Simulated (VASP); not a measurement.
Here is a VASP 6.6.1 calculation.

File INCAR:

```
SYSTEM = BeS
PREC = Accurate ; ENCUT = 520
EDIFF = 1E-6 ; ISMEAR = 0
SIGMA = 0.01 ; LREAL = .False.
LASPH = .True. ; NELM = 80
ALGO = Normal ; ISIF = 2
LWAVE = .False. ; LCHARG = .True.
GGA = PE ; LELF = .True.
LVHAR = .True. ; NBANDS = 11
```

The input KPOINTS:

```
regular mesh
0
Gamma
  6 6 6
  0 0 0
```

File POSCAR:

```
BeS
1.0
    0.0446385430      2.4302586488      2.4302586488
    2.4302586488      0.0446385430      2.4302586488
    2.4302586488      2.4302586488      0.0446385430
Be S
1 1
Direct
    0.0009896310      0.0009896310      0.0009896310
    0.2490103690      0.2490103690      0.2490103690
```

Potentials or basis: VASP PAW PBE potentials, release 64 (Be, S).

Launch:

```sh
$ cat potpaw_PBE.64/Be/POTCAR potpaw_PBE.64/S/POTCAR > POTCAR
$ mpirun -np 1 vasp_std > vasp.out
```

Estimate the pressure.

3.8 GPa.

Estimate the largest force.

0.006 eV/Å.

Estimate the band gap on the k mesh.

2.97 eV, indirect (least direct gap 5.23 eV).

Stress tensor (GPa, compression positive):
```
 3.83 -1.65 -1.65
-1.65  3.83 -1.65
-1.65 -1.65  3.83
```

Caveat: the cell differs from its parent crystal (epitaxial 111 strain -2.0%). A k mesh can miss the band edges.

Cost: the PBE single point behind this (2 atoms in its input) needed 12 s of wall time on one MPI rank of Intel Xeon 6975P-C. The host was shared with other jobs.
